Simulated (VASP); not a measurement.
Input of a VASP 6.6.1 run:

Contents of INCAR:

```
SYSTEM = B
PREC = Accurate
ENCUT = 500
EDIFF = 1E-6
ISMEAR = -1
SIGMA = 0.08
LREAL = .False.
LASPH = .True.
NELM = 120
ALGO = Normal
ISIF = 2
LWAVE = .False.
LCHARG = .False.
GGA = CA
NBANDS = 8
GGA_COMPAT = .False.
```

The input KPOINTS:

```
Automatic mesh
0
Gamma
  16 16 16
  0 0 0
```

POSCAR

```
B
1.0
    0.0000000000      1.4324167111      1.4324167111
    1.4324167111      0.0000000000      1.4324167111
    1.4324167111      1.4324167111      0.0000000000
B
1
Direct
    0.0000000000      0.0000000000      0.0000000000
```

Potentials or basis: VASP PAW LDA potentials, release 64 (B).

Command:

```bash
$ cat potpaw_LDA.64/B/POTCAR > POTCAR
$ mpirun -np 1 vasp_std > vasp.out
```

(1) Estimate the pressure.

Results:

(1) -8.5 GPa.

The LDA single point behind this needed 5.4 s on one MPI rank of Intel Xeon 8259CL. The host was shared with other jobs.
